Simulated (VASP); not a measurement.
# Cr (Pm-3n) in VASP: single point with PBE

Aim: the single point of Cr with PBE.

All numbers are computed with VASP 6.6.1; they aren't measurements. Logs are shortened: lines on timing, memory, paths and dates and some standing lists are left out, and cuts for length are marked.

## Step 1: The cell of the first run

It takes space group Pm-3n (No. 223, cubic). Conventional cell: a = 4.541 Å, b = 4.541 Å, c = 4.541 Å, α = 90.00°, β = 90.00°, γ = 90.00°. Cr (site symmetry m-3) has 12 Cr at 2.54 Å within 3.3 Å. Cr (site symmetry -4m2) has 14 Cr at 2.27 to 2.78 Å within 3.0 Å.

## Step 2: Single point, PBE

Contents of INCAR:

```
SYSTEM = Cr
PREC = Accurate ; ENCUT = 520
EDIFF = 1E-7 ; ISMEAR = 0
SIGMA = 0.1 ; LREAL = .False.
LASPH = .True. ; NELM = 100
ALGO = Fast ; ISIF = 2
LWAVE = .False. ; LCHARG = .True.
GGA = PE ; LELF = .True.
LVHAR = .True. ; NBANDS = 58
```

Contents of KPOINTS:

```
regular mesh
0
Gamma
  8 8 8
  0 0 0
```

Contents of POSCAR:

```
Cr
1.0
    4.5409044434      0.0000000000      0.0000000000
    0.0000000000      4.5409044434      0.0000000000
    0.0000000000      0.0000000000      4.5409044434
Cr
8
Direct
    0.5000000000      0.5000000000      0.5000000000
    0.0000000000      0.0000000000      0.0000000000
    0.2500000000      0.0000000000      0.5000000000
    0.5000000000      0.2500000000      0.0000000000
    0.5000000000      0.7500000000      0.0000000000
    0.7500000000      0.0000000000      0.5000000000
    0.0000000000      0.5000000000      0.7500000000
    0.0000000000      0.5000000000      0.2500000000
```

Potentials or basis: VASP PAW PBE potentials, release 64 (Cr_pv).

Run with:

```console
$ cat potpaw_PBE.64/Cr_pv/POTCAR > POTCAR
$ mpirun -np 1 vasp_std > vasp.out
```

OUTCAR:

```text
SYSTEM = Cr
   PREC = Accurate
   ENCUT = 520
   EDIFF = 1E-7
   ISMEAR = 0
   LREAL = .False.
   LASPH = .True.
   NELM = 100
   ISIF = 2
   GGA = PE

 ion  position               nearest neighbor table
   1  0.500  0.500  0.500-   3 2.54   4 2.54   5 2.54   6 2.54   7 2.54   8 2.54   4 2.54   5 2.54
                             3 2.54   6 2.54   7 2.54   8 2.54
   2  0.000  0.000  0.000-   3 2.54   4 2.54   5 2.54   6 2.54   7 2.54   8 2.54   3 2.54   6 2.54
                             7 2.54   8 2.54   4 2.54   5 2.54
   3  0.250  0.000  0.500-   6 2.27   6 2.27   1 2.54   2 2.54   1 2.54   2 2.54   8 2.78   5 2.78
                             4 2.78   5 2.78   4 2.78   7 2.78   8 2.78   7 2.78
   4  0.500  0.250  0.000-   5 2.27   5 2.27   1 2.54   1 2.54   2 2.54   2 2.54   8 2.78   3 2.78
                             3 2.78   6 2.78   6 2.78   7 2.78   7 2.78   8 2.78
   5  0.500  0.750  0.000-   4 2.27   4 2.27   1 2.54   1 2.54   2 2.54   2 2.54   8 2.78   3 2.78
                             3 2.78   6 2.78   6 2.78   7 2.78   7 2.78   8 2.78
   6  0.750  0.000  0.500-   3 2.27   3 2.27   1 2.54   2 2.54   1 2.54   2 2.54   8 2.78   4 2.78
                             4 2.78   5 2.78   5 2.78   7 2.78   8 2.78   7 2.78
   7  0.000  0.500  0.750-   8 2.27   8 2.27   1 2.54   2 2.54   2 2.54   1 2.54   3 2.78   4 2.78
                             5 2.78   3 2.78   6 2.78   6 2.78   4 2.78   5 2.78
   8  0.000  0.500  0.250-   7 2.27   7 2.27   1 2.54   2 2.54   2 2.54   1 2.54   3 2.78   4 2.78
                             5 2.78   3 2.78   6 2.78   6 2.78   4 2.78   5 2.78

  LATTYP: Found a simple cubic cell.
 ALAT       =     4.5409044434

  Lattice vectors:

 A1 = (   4.5409044434,   0.0000000000,   0.0000000000)
 A2 = (   0.0000000000,   4.5409044434,   0.0000000000)
 A3 = (   0.0000000000,   0.0000000000,   4.5409044434)

Analysis of symmetry for initial positions (statically):
=====================================================================
 Subroutine PRICEL returns:
 Original cell was already a primitive cell.

 Routine SETGRP: Setting up the symmetry group for a
 simple cubic supercell.

 Subroutine GETGRP returns: Found 48 space group operations
 (whereof 24 operations were pure point group operations)
 out of a pool of 48 trial point group operations.

The static configuration has the point symmetry T_h .
 The point group associated with its full space group is O_h .

Analysis of symmetry for dynamics (positions and initial velocities):
=====================================================================
 Subroutine PRICEL returns:
 Original cell was already a primitive cell.

 Routine SETGRP: Setting up the symmetry group for a
 simple cubic supercell.

 Subroutine GETGRP returns: Found 48 space group operations
 (whereof 24 operations were pure point group operations)
 out of a pool of 48 trial point group operations.

The dynamic configuration has the point symmetry T_h .
 The point group associated with its full space group is O_h .

 Subroutine INISYM returns: Found 48 space group operations
 (whereof 24 operations are pure point group operations),
 and found     1 'primitive' translations

----------------------------------------------------------------------------------------

                                     Primitive cell

  volume of cell :      93.6326

  direct lattice vectors                    reciprocal lattice vectors
     4.540904443  0.000000000  0.000000000     0.220220446  0.000000000  0.000000000
     0.000000000  4.540904443  0.000000000     0.000000000  0.220220446  0.000000000
     0.000000000  0.000000000  4.540904443     0.000000000  0.000000000  0.220220446

  length of vectors
     4.540904443  4.540904443  4.540904443     0.220220446  0.220220446  0.220220446

  position of ions in fractional coordinates (direct lattice)
     0.500000000  0.500000000  0.500000000
     0.000000000  0.000000000  0.000000000
     0.250000000  0.000000000  0.500000000
     0.500000000  0.250000000  0.000000000
     0.500000000  0.750000000  0.000000000
     0.750000000  0.000000000  0.500000000
     0.000000000  0.500000000  0.750000000
     0.000000000  0.500000000  0.250000000

  ion indices of the primitive-cell ions
   primitive index   ion index
                 1           1
                 2           2
                 3           3
                 4           4
                 5           5
                 6           6
                 7           7
                 8           8

----------------------------------------------------------------------------------------

 KPOINTS: regular mesh

Automatic generation of k-mesh.
 Grid dimensions read from file:
 generate k-points for:    8    8    8

 Generating k-lattice:

  Cartesian coordinates                     Fractional coordinates (reciprocal lattice)
     0.027527556  0.000000000  0.000000000     0.125000000  0.000000000  0.000000000
     0.000000000  0.027527556  0.000000000     0.000000000  0.125000000  0.000000000
     0.000000000  0.000000000  0.027527556     0.000000000  0.000000000  0.125000000

  Length of vectors
     0.027527556  0.027527556  0.027527556

  Shift w.r.t. Gamma in fractional coordinates (k-lattice)
     0.000000000  0.000000000  0.000000000

 Subroutine IBZKPT returns following result:
 ===========================================

 Found     35 irreducible k-points:

 Following reciprocal coordinates:
            Coordinates               Weight
  0.000000  0.000000  0.000000      1.000000
  0.125000  0.000000  0.000000      6.000000
  0.250000  0.000000  0.000000      6.000000
  0.375000  0.000000  0.000000      6.000000
  0.500000  0.000000  0.000000      3.000000
  0.125000  0.125000  0.000000     12.000000
[... 16 lines left out ...]
  0.375000  0.375000  0.125000     24.000000
  0.500000  0.375000  0.125000     24.000000
 [... further k-points ...]
   k-points           NKPTS =     35   k-points in BZ     NKDIM =     35   number of bands    NBANDS=     58
   number of dos      NEDOS =    301   number of ions     NIONS =      8
   total plane-waves  NPLWV =  46656
   dimension x,y,z NGX =    36 NGY =   36 NGZ =   36
   dimension x,y,z NGXF=    72 NGYF=   72 NGZF=   72
   ions per type =               8
   NGX,Y,Z   is equivalent  to a cutoff of  13.18, 13.18, 13.18 a.u.
   NGXF,Y,Z  is equivalent  to a cutoff of  26.36, 26.36, 26.36 a.u.
 SYSTEM =  Cr
   PREC   = accura    normal or accurate (medium, high low for compatibility)
   ISTART =      0    job   : 0-new  1-cont  2-samecut
   ICHARG =      2    charge: 1-file 2-atom 10-const
   ISPIN  =      1    spin polarized calculation?
   LNONCOLLINEAR =      F non collinear calculations
   LSORBIT =      F    spin-orbit coupling
   LASPH  =      T    aspherical Exc in radial PAW
   ENCUT  =  520.0 eV  38.22 Ry    6.18 a.u.   8.44  8.44  8.44*2*pi/ulx,y,z
   NELM   =    100;   NELMIN=  2; NELMDL= -5     # of ELM steps
   EDIFF  = 0.1E-06   stopping-criterion for ELM
   LREAL  =      F    real-space projection
   EDIFFG = 0.1E-05   stopping-criterion for IOM
   NSW    =      0    number of steps for IOM
   IBRION =     -1    ionic relax: 0-MD 1-quasi-New 2-CG
   NFREE  =      0    steps in history (QN), initial steepest desc. (CG)
   ISIF   =      2    stress and relaxation
   ISYM   =      2    0-nonsym 1-usesym 2-fastsym
   POTIM  = 0.5000    time-step for ionic-motion
   TEBEG  =    0.0;   TEEND  =   0.0 temperature during run
   PSTRESS=    0.0 pullay stress
   NELECT =      96.0000    total number of electrons
   NUPDOWN=      -1.0000    fix difference up-down
   EMIN   =  10.00;   EMAX   =-10.00  energy-range for DOS
   EFERMI =   0.00;   METHOD = LEGACY
   ISMEAR =     0;   SIGMA  =   0.10  broadening in eV -4-tet -1-fermi 0-gaus
   EFERMI_NEDOS =   21; number of points for ismear=-14 and -15
   IALGO  =     68    algorithm
   IMIX   =      4    mixing-type and parameters
     AMIX     =   0.40;   BMIX     =  1.00
     AMIX_MAG =   1.60;   BMIX_MAG =  1.00
  volume/ion in A,a.u.               =      11.70        78.98
  Fermi-wavevector in a.u.,A,eV,Ry     =   1.650781  3.119524 37.076950  2.725079
  Thomas-Fermi vector in A             =   2.739673
   LORBIT       =      0    0 simple, 1 ext, 2 COOP (PROOUT), +10 PAW based schemes
   GGA     = PE    functional components
   LHFCALC =     F    Hartree Fock is set to
   AEXX    =    0.0000 exact exchange contribution
   IVDW    =     0    specifies the selected vdW correction
   LEPSILON=     F    determine dielectric tensor
   LRPA    =     F    only Hartree local field effects (RPA)
 non-spin polarized calculation
 RMM-DIIS sequential band-by-band and
 Gauss-broadening in eV      SIGMA  =   0.10
  energy-cutoff  :      520.00
  volume of cell :       93.63
 maximum number of plane-waves:      2560
 NGX is ok and might be reduce to    36
   NGX = 17   NGY = 17   NGZ = 17

 number of electron      95.9999919 magnetization

 Free energy of the ion-electron system (eV)
  ---------------------------------------------------
  ext. energy  EPLUGINS =         0.00000000
  ---------------------------------------------------
  free energy    TOTEN  =       -75.60776131 eV

  energy without entropy =      -75.58851248  energy(sigma->0) =      -75.59813690

 E-fermi :  10.6313     XC(G=0): -13.5857

 val. band max:       10.5734977748   @ k =   0.3750   0.3750   0.1250
 cond. band min:      10.6540696060   @ k =   0.1250   0.1250   0.0000
 fundamental gap:      0.0805718312
 Fermi energy:        10.6312790688

 k-point     1 :       0.0000    0.0000    0.0000
  band No.  band energies     occupation
      1     -33.0425      2.00000
      2     -33.0425      2.00000
      3     -32.9335      2.00000
      4     -32.7268      2.00000
      5     -32.7268      2.00000
      6     -32.7268      2.00000
[... 50 lines left out ...]
     57      11.7330      0.00000
     58      12.1052      0.00000

 k-point     2 :       0.1250    0.0000    0.0000
  band No.  band energies     occupation
      1     -33.0460      2.00000
      2     -33.0196      2.00000
      3     -32.9189      2.00000
      4     -32.7233      2.00000
      5     -32.7233      2.00000
      6     -32.7025      2.00000
[... 1337 lines left out ...]
      2     -32.6991      2.00000
      3     -32.6193      2.00000
      4     -32.6056      2.00000
      5     -32.5676      2.00000
      6     -32.5321      2.00000
[... 50 lines left out ...]
     57      11.9948      0.00000
     58      12.2357      0.00000

 [... further k-points ...]

------------------------ aborting loop because EDIFF is reached ----------------------------------------

  FORCE on cell =-STRESS in cart. coord.  units (eV):
  Direction    XX          YY          ZZ          XY          YZ          ZX
  --------------------------------------------------------------------------------------
  -------------------------------------------------------------------------------------
  Total       -0.2244560     -0.2244560     -0.2244560     -0.0000000     -0.0000000     -0.0000000
  in kB       -3.8407389     -3.8407389     -3.8407389     -0.0000000     -0.0000000     -0.0000000
  external PRESSURE =      -3.8407389 kB  Pullay stress =       0.0000000 kB

 VOLUME and BASIS-vectors are now :
 -----------------------------------------------------------------------------
  energy-cutoff  :      520.00
  volume of cell :       93.63
      direct lattice vectors                 reciprocal lattice vectors
     4.540904443  0.000000000  0.000000000     0.220220446  0.000000000  0.000000000
     0.000000000  4.540904443  0.000000000     0.000000000  0.220220446  0.000000000
     0.000000000  0.000000000  4.540904443     0.000000000  0.000000000  0.220220446

 POSITION                                       TOTAL-FORCE (eV/Angst)
 -----------------------------------------------------------------------------------
      2.27045      2.27045      2.27045        -0.000000     -0.000000     -0.000000
      0.00000      0.00000      0.00000        -0.000000     -0.000000     -0.000000
      1.13523      0.00000      2.27045        -0.000000     -0.000000      0.000000
      2.27045      1.13523      0.00000        -0.000000     -0.000000      0.000000
      2.27045      3.40568      0.00000         0.000000     -0.000000     -0.000000
      3.40568      0.00000      2.27045         0.000000      0.000000     -0.000000
      0.00000      2.27045      3.40568         0.000000      0.000000     -0.000000
      0.00000      2.27045      1.13523         0.000000     -0.000000     -0.000000
 -----------------------------------------------------------------------------------
    total drift:                                0.000000      0.000000     -0.000000

  FREE ENERGIE OF THE ION-ELECTRON SYSTEM (eV)
  ---------------------------------------------------
  free  energy   TOTEN  =       -75.6077613141 eV

  energy  without entropy=      -75.5885124832  energy(sigma->0) =      -75.59813690
```

It took 3.1 min on 1 thread of Intel Xeon Platinum 8488C (Sapphire Rapids), shared host; peak memory 0.27 GiB.

What came out:

```yaml
Free_energy: -75.6078 eV
Pressure: -0.4 GPa
Band_gap_on_the_k_mesh: zero (bands 48 and 49 overlap by 0.50 eV)
```

Caveat: the run has no spin polarisation.

The gap in the log of VASP goes by the Fermi energy; the results here count the filled bands.